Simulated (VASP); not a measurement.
# TiO2 (P3_121) in VASP: notebook

Aim: see how the results for TiO2 move with the level of theory and the settings. Levels: PBE+U, revPBE+D3(BJ), PBE. Tasks: relaxation of cell and atoms, single point.

Everything below comes from runs of VASP 6.6.1. Logs are shortened: lines on timing, memory, paths and dates and some standing lists are left out, and cuts for length are marked.

**1. The cell of the first run**

It takes space group P3_121 (No. 152, trigonal). Conventional cell: a = 5.582 Å, b = 5.582 Å, c = 6.082 Å, α = 90.00°, β = 90.00°, γ = 120.00°. Ti (site symmetry 2) has 4 O at 1.81 to 1.82 Å within 2.4 Å. O (site symmetry 1) has 2 Ti at 1.81 to 1.82 Å within 2.4 Å.

**2. Relaxation of cell and atoms, PBE+U**

Input file INCAR:

```
SYSTEM = TiO2
PREC = Accurate ; ENCUT = 600
EDIFF = 1E-7 ; ISMEAR = -1
SIGMA = 0.05 ; LREAL = .FALSE.
LASPH = .TRUE. ; NELM = 150
ALGO = Normal ; ISIF = 3
LWAVE = .FALSE. ; LCHARG = .FALSE.
LMAXMIX = 4 ; LDAU = .TRUE.
LDAUTYPE = 2 ; LDAUL = 2 -1
LDAUU = 3 0 ; LDAUJ = 0 0
LDAUPRINT = 1 ; GGA = PE
IBRION = 2 ; NSW = 60
EDIFFG = -0.01
```

Input file KPOINTS:

```
regular mesh
0
G
  6 6 5
  0 0 0
```

Input file POSCAR:

```
TiO2
1.0
    5.5822227355      0.0000000000      0.0000000000
   -2.7911113678      4.8343466985      0.0000000000
    0.0000000000      0.0000000000      6.0824678800
Ti O
3 6
Direct
    0.4669367500      0.0000000000      0.3333333333
    0.0000000000      0.4669367500      0.6666666667
    0.5330632500      0.5330632500      0.0000000000
    0.5810657200      0.8514331800      0.1206639333
    0.7296325400      0.1485668200      0.5460027333
    0.2703674600      0.4189342800      0.7873306000
    0.8514331800      0.5810657200      0.8793360667
    0.1485668200      0.7296325400      0.4539972667
    0.4189342800      0.2703674600      0.2126694000
```

Potentials or basis: VASP PAW PBE potentials, release 64 (Ti_sv, O).

Launch:

```
> cat potpaw_PBE.64/Ti_sv/POTCAR potpaw_PBE.64/O/POTCAR > POTCAR
> mpirun -np 1 vasp_std > vasp.out
```

OUTCAR:

```text
SYSTEM = TiO2
   PREC = Accurate
   ENCUT = 600
   EDIFF = 1E-7
   ISMEAR = -1
   LREAL = .FALSE.
   LASPH = .TRUE.
   NELM = 150
   ISIF = 3
   GGA = PE
   IBRION = 2
   NSW = 60
   EDIFFG = -0.01

 ion  position               nearest neighbor table
   1  0.467  0.000  0.333-   9 1.81   8 1.81   5 1.82   4 1.82
   2  0.000  0.467  0.667-   6 1.81   5 1.81   8 1.82   7 1.82
   3  0.533  0.533  0.000-   7 1.81   4 1.81   6 1.82   9 1.82
   4  0.581  0.851  0.121-   3 1.81   1 1.82
   5  0.730  0.149  0.546-   2 1.81   1 1.82
   6  0.270  0.419  0.787-   2 1.81   3 1.82
   7  0.851  0.581  0.879-   3 1.81   2 1.82
   8  0.149  0.730  0.454-   1 1.81   2 1.82
   9  0.419  0.270  0.213-   1 1.81   3 1.82

  LATTYP: Found a hexagonal cell.
 ALAT       =     5.5822227355
 C/A-ratio  =     1.0896139707

  Lattice vectors:

 A1 = (   5.5822227355,   0.0000000000,   0.0000000000)
 A2 = (  -2.7911113678,   4.8343466985,   0.0000000000)
 A3 = (   0.0000000000,   0.0000000000,   6.0824678800)

Analysis of symmetry for initial positions (statically):
=====================================================================
 Subroutine PRICEL returns:
 Original cell was already a primitive cell.

 Routine SETGRP: Setting up the symmetry group for a
 hexagonal supercell.

 Subroutine GETGRP returns: Found  6 space group operations
 (whereof  2 operations were pure point group operations)
 out of a pool of 24 trial point group operations.

The static configuration has the point symmetry C_2 .
 The point group associated with its full space group is D_3 .

Analysis of symmetry for dynamics (positions and initial velocities):
=====================================================================
 Subroutine PRICEL returns:
 Original cell was already a primitive cell.

 Routine SETGRP: Setting up the symmetry group for a
 hexagonal supercell.

 Subroutine GETGRP returns: Found  6 space group operations
 (whereof  2 operations were pure point group operations)
 out of a pool of 24 trial point group operations.

The dynamic configuration has the point symmetry C_2 .
 The point group associated with its full space group is D_3 .

 Subroutine INISYM returns: Found  6 space group operations
 (whereof  2 operations are pure point group operations),
 and found     1 'primitive' translations

----------------------------------------------------------------------------------------

                                     Primitive cell

  volume of cell :     164.1439

  direct lattice vectors                    reciprocal lattice vectors
     5.582222736  0.000000000  0.000000000     0.179140111  0.103426591  0.000000000
    -2.791111368  4.834346699  0.000000000     0.000000000  0.206853183  0.000000000
     0.000000000  0.000000000  6.082467880     0.000000000  0.000000000  0.164406951

  length of vectors
     5.582222736  5.582222736  6.082467880     0.206853183  0.206853183  0.164406951

  position of ions in fractional coordinates (direct lattice)
     0.466936750  0.000000000  0.333333333
     0.000000000  0.466936750  0.666666667
     0.533063250  0.533063250  0.000000000
     0.581065720  0.851433180  0.120663933
     0.729632540  0.148566820  0.546002733
     0.270367460  0.418934280  0.787330600
     0.851433180  0.581065720  0.879336067
     0.148566820  0.729632540  0.453997267
     0.418934280  0.270367460  0.212669400

  ion indices of the primitive-cell ions
   primitive index   ion index
                 1           1
                 2           2
                 3           3
                 4           4
                 5           5
                 6           6
                 7           7
                 8           8
                 9           9

----------------------------------------------------------------------------------------

 KPOINTS: regular mesh

Automatic generation of k-mesh.
 Grid dimensions read from file:
 generate k-points for:    6    6    5

 Generating k-lattice:

  Cartesian coordinates                     Fractional coordinates (reciprocal lattice)
     0.029856685  0.017237765  0.000000000     0.166666667  0.000000000  0.000000000
     0.000000000  0.034475530  0.000000000     0.000000000  0.166666667  0.000000000
     0.000000000  0.000000000  0.032881390     0.000000000  0.000000000  0.200000000

  Length of vectors
     0.034475530  0.034475530  0.032881390

  Shift w.r.t. Gamma in fractional coordinates (k-lattice)
     0.000000000  0.000000000  0.000000000

 Subroutine IBZKPT returns following result:
 ===========================================

 Found     27 irreducible k-points:

 Following reciprocal coordinates:
            Coordinates               Weight
  0.000000  0.000000  0.000000      1.000000
  0.166667  0.000000  0.000000      6.000000
  0.333333  0.000000  0.000000      6.000000
  0.500000  0.000000  0.000000      3.000000
  0.166667  0.166667  0.000000      6.000000
  0.333333  0.166667  0.000000     12.000000
[... 16 lines left out ...]
  0.500000  0.000000  0.400000      6.000000
  0.166667  0.166667  0.400000     12.000000
 [... further k-points ...]
   k-points           NKPTS =     27   k-points in BZ     NKDIM =     27   number of bands    NBANDS=     43
   number of dos      NEDOS =    301   number of ions     NIONS =      9
   total plane-waves  NPLWV = 115200
   dimension x,y,z NGX =    48 NGY =   48 NGZ =   50
   dimension x,y,z NGXF=    96 NGYF=   96 NGZF=  100
   ions per type =               3   6
   NGX,Y,Z   is equivalent  to a cutoff of  14.30, 14.30, 13.67 a.u.
   NGXF,Y,Z  is equivalent  to a cutoff of  28.59, 28.59, 27.33 a.u.
 SYSTEM =  TiO2
   PREC   = accura    normal or accurate (medium, high low for compatibility)
   ISTART =      0    job   : 0-new  1-cont  2-samecut
   ICHARG =      2    charge: 1-file 2-atom 10-const
   ISPIN  =      1    spin polarized calculation?
   LNONCOLLINEAR =      F non collinear calculations
   LSORBIT =      F    spin-orbit coupling
   LASPH  =      T    aspherical Exc in radial PAW
   ENCUT  =  600.0 eV  44.10 Ry    6.64 a.u.  11.15 11.15 12.15*2*pi/ulx,y,z
   NELM   =    150;   NELMIN=  2; NELMDL= -5     # of ELM steps
   EDIFF  = 0.1E-06   stopping-criterion for ELM
   LREAL  =      F    real-space projection
   EDIFFG = -.1E-01   stopping-criterion for IOM
   NSW    =     60    number of steps for IOM
   IBRION =      2    ionic relax: 0-MD 1-quasi-New 2-CG
   NFREE  =      1    steps in history (QN), initial steepest desc. (CG)
   ISIF   =      3    stress and relaxation
   ISYM   =      2    0-nonsym 1-usesym 2-fastsym
   POTIM  = 0.5000    time-step for ionic-motion
   TEBEG  =    0.0;   TEEND  =   0.0 temperature during run
   PSTRESS=    0.0 pullay stress
   NELECT =      72.0000    total number of electrons
   NUPDOWN=      -1.0000    fix difference up-down
   EMIN   =  10.00;   EMAX   =-10.00  energy-range for DOS
   EFERMI =   0.00;   METHOD = LEGACY
   ISMEAR =    -1;   SIGMA  =   0.05  broadening in eV -4-tet -1-fermi 0-gaus
   EFERMI_NEDOS =   21; number of points for ismear=-14 and -15
   IALGO  =     38    algorithm
   IMIX   =      4    mixing-type and parameters
     AMIX     =   0.40;   BMIX     =  1.00
     AMIX_MAG =   1.60;   BMIX_MAG =  1.00
  volume/ion in A,a.u.               =      18.24       123.08
  Fermi-wavevector in a.u.,A,eV,Ry     =   1.243877  2.350587 21.051339  1.547230
  Thomas-Fermi vector in A             =   2.378168
   LORBIT       =      0    0 simple, 1 ext, 2 COOP (PROOUT), +10 PAW based schemes
 LDA+U is selected, type is set to LDAUTYPE =  2
   angular momentum for each species LDAUL =     2   -1
   U (eV)           for each species LDAUU =   3.0  0.0
   J (eV)           for each species LDAUJ =   0.0  0.0
   GGA     = PE    functional components
   LHFCALC =     F    Hartree Fock is set to
   AEXX    =    0.0000 exact exchange contribution
   IVDW    =     0    specifies the selected vdW correction
   LEPSILON=     F    determine dielectric tensor
   LRPA    =     F    only Hartree local field effects (RPA)
 conjugate gradient relaxation of ions
 non-spin polarized calculation
  energy-cutoff  :      600.00
  volume of cell :      164.14
 maximum number of plane-waves:      5502
 NGX is ok and might be reduce to    48

--------------------------------------- Ionic step        1  -------------------------------------------

 number of electron      72.0000003 magnetization

 Free energy of the ion-electron system (eV)
  ---------------------------------------------------
  ext. energy  EPLUGINS =         0.00000000
  ---------------------------------------------------
  free energy    TOTEN  =       -73.48608740 eV

  energy without entropy =      -73.48608740  energy(sigma->0) =      -73.48608740

------------------------ aborting loop because EDIFF is reached ----------------------------------------

  FORCE on cell =-STRESS in cart. coord.  units (eV):
  Direction    XX          YY          ZZ          XY          YZ          ZX
  --------------------------------------------------------------------------------------
  -------------------------------------------------------------------------------------
  Total        5.8417530      5.8417530      5.9416880     -0.0000000      0.0000000      0.0000000
  in kB       57.0202343     57.0202343     57.9956805     -0.0000000      0.0000000      0.0000000
  external PRESSURE =      57.3453830 kB  Pullay stress =       0.0000000 kB
[... 110 lines left out ...]
  FREE ENERGIE OF THE ION-ELECTRON SYSTEM (eV)
  ---------------------------------------------------
  free  energy   TOTEN  =       -73.6155180466 eV

  energy  without entropy=      -73.6155180466  energy(sigma->0) =      -73.61551805

 E-fermi :   0.0249     XC(G=0):  -7.8542

 val. band max:       -1.1354821714   @ k =   0.1667   0.0000   0.4000
 cond. band min:       2.6594056130   @ k =   0.0000   0.0000   0.4000
 fundamental gap:      3.7948877844
 Fermi energy:         0.0249218820

 k-point     1 :       0.0000    0.0000    0.0000
  band No.  band energies     occupation
      1     -57.3921      2.00000
      2     -57.3828      2.00000
      3     -57.3828      2.00000
      4     -33.7278      2.00000
      5     -33.7140      2.00000
      6     -33.7140      2.00000
[... 1093 lines left out ...]
     42       3.7232      0.00000
     43       3.9902      0.00000

 [... further k-points ...]

[... ionic steps 4 to 45 ...]

--------------------------------------- Ionic step       46  -------------------------------------------

 number of electron      71.9999988 magnetization

------------------------ aborting loop because EDIFF is reached ----------------------------------------
[... 180 lines left out ...]
--------------------------------------- Ionic step       48  -------------------------------------------

 number of electron      71.9999990 magnetization

 Free energy of the ion-electron system (eV)
  ---------------------------------------------------
  ext. energy  EPLUGINS =         0.00000000
  ---------------------------------------------------
  free energy    TOTEN  =       -73.65180386 eV

  energy without entropy =      -73.65180386  energy(sigma->0) =      -73.65180386

 E-fermi :  -0.2897     XC(G=0):  -7.4901

 val. band max:       -1.4914782931   @ k =   0.0000   0.0000   0.4000
 cond. band min:       2.1585141410   @ k =   0.0000   0.0000   0.0000
 fundamental gap:      3.6499924341
 Fermi energy:        -0.2896964855

 k-point     1 :       0.0000    0.0000    0.0000
  band No.  band energies     occupation
      1     -57.8119      2.00000
      2     -57.8047      2.00000
      3     -57.8047      2.00000
      4     -34.1387      2.00000
      5     -34.1313      2.00000
      6     -34.1313      2.00000
[... 1131 lines left out ...]
  FREE ENERGIE OF THE ION-ELECTRON SYSTEM (eV)
  ---------------------------------------------------
  free  energy   TOTEN  =       -73.6518038621 eV

  energy  without entropy=      -73.6518038621  energy(sigma->0) =      -73.65180386

 reached required accuracy - stopping structural energy minimisation
```

Run time: 2.8 h. Hardware: 1 thread of Oxide Virtual Turin-like, shared host; peak memory 0.43 GiB.

What came out:

| Item | Value |
| --- | --- |
| Free energy | -73.6518 eV |
| Relaxed volume | 20.49 Å³/atom |
| Relaxed cell | a = 5.792 Å, b = 5.792 Å, c = 6.347 Å, α = 90.00°, β = 90.00°, γ = 120.00° |
| Space group after relaxing (to 0.1 Å) | P3_121 (No. 152) |
| Energy gained by relaxing | 18.4 meV/atom |
| Ionic steps | 48 |
| Pressure after relaxing | 0.0 GPa |
| Largest force after relaxing | 0.009 eV/Å |
| Band gap on the k mesh | 3.65 eV (least direct gap 3.72 eV) |

Forces on the atoms (eV/Å):
```
Ti   0.009  0.000  0.000
Ti  -0.004  0.007  0.000
Ti  -0.004 -0.007  0.000
O   -0.001 -0.003  0.007
O   -0.001  0.003 -0.007
O   -0.002  0.002  0.007
O   -0.002 -0.002 -0.007
O    0.003  0.000  0.007
O    0.003  0.000 -0.007
```

The path:
| step | energy change (eV) | largest force (eV/Å) | pressure (GPa) | volume (Å³) |
| --- | --- | --- | --- | --- |
| 1 | 0.0000 | 0.4017 | 5.73 | 164.14 |
| 3 | -0.1294 | 0.0741 | 0.01 | 171.12 |
| 5 | -0.1307 | 0.0567 | 0.11 | 171.21 |
| 7 | -0.1340 | 0.0670 | 0.00 | 173.30 |
| 9 | -0.1355 | 0.0701 | -0.06 | 173.21 |
| 11 | -0.1360 | 0.1174 | -0.13 | 173.61 |
| 13 | -0.1383 | 0.1150 | -0.09 | 174.14 |
| 15 | -0.1459 | 0.1093 | -0.02 | 176.28 |
| 17 | -0.1518 | 0.1461 | -0.89 | 185.00 |
| 19 | -0.1511 | 0.1884 | 0.89 | 180.39 |
| 21 | -0.1594 | 0.0405 | 0.05 | 181.46 |
| 23 | -0.1577 | 0.1677 | 0.34 | 181.73 |
| 25 | -0.1618 | 0.0166 | 0.03 | 182.04 |
| 27 | -0.1622 | 0.0234 | -0.09 | 182.41 |
| 29 | -0.1624 | 0.0175 | -0.03 | 182.36 |
| 31 | -0.1633 | 0.0377 | -0.02 | 183.02 |
| 33 | -0.1636 | 0.0790 | -0.02 | 183.92 |
| 35 | -0.1638 | 0.0688 | -0.03 | 184.08 |
| 37 | -0.1644 | 0.0434 | -0.05 | 184.72 |
| 39 | -0.1644 | 0.0417 | -0.06 | 184.96 |
| 41 | -0.1648 | 0.0368 | -0.01 | 184.80 |
| 43 | -0.1650 | 0.0740 | 0.21 | 184.07 |
| 45 | -0.1653 | 0.0389 | 0.10 | 184.38 |
| 47 | -0.1656 | 0.0190 | -0.09 | 184.38 |
| 48 | -0.1657 | 0.0086 | -0.03 | 184.38 |

Final structure:
```yaml
crystal:
  lattice:
    - [5.79181, 0.00000, 0.00000]
    - [-2.89590, 5.01585, 0.00000]
    - [0.00000, 0.00000, 6.34669]
  atoms:
    - { symbol: Ti, position: [0.48587, 0.00000, 0.33333] }
    - { symbol: Ti, position: [0.00000, 0.48587, 0.66667] }
    - { symbol: Ti, position: [0.51413, 0.51413, 0.00000] }
    - { symbol: O, position: [0.57502, 0.81352, 0.14694] }
    - { symbol: O, position: [0.76150, 0.18648, 0.51973] }
    - { symbol: O, position: [0.23850, 0.42498, 0.81360] }
    - { symbol: O, position: [0.81352, 0.57502, 0.85306] }
    - { symbol: O, position: [0.18648, 0.76150, 0.48027] }
    - { symbol: O, position: [0.42498, 0.23850, 0.18640] }
```

Levels at points of the mesh, in eV from the valence-band top:
```
           k point  band 33  band 34  band 35  band 36  band 37  band 38  band 39  band 40
(0.00, 0.00, 0.00)    -0.75    -0.28    -0.28    -0.19     3.65     4.15     4.15     4.54
(0.50, 0.00, 0.00)    -0.82    -0.82    -0.18    -0.02     3.85     3.91     4.13     4.78
```

Eigenvalues of the final occupation matrices:
```csv
site,spin,trace,eigenvalues
site 1 d,1,0.90,0.12 0.13 0.21 0.22 0.23
site 1 d,2,0.90,0.12 0.13 0.21 0.22 0.23
site 2 d,1,0.90,0.12 0.13 0.21 0.22 0.23
site 2 d,2,0.90,0.12 0.13 0.21 0.22 0.23
site 3 d,1,0.90,0.12 0.13 0.21 0.22 0.23
site 3 d,2,0.90,0.12 0.13 0.21 0.22 0.23
```

[end of part 1 of 2]
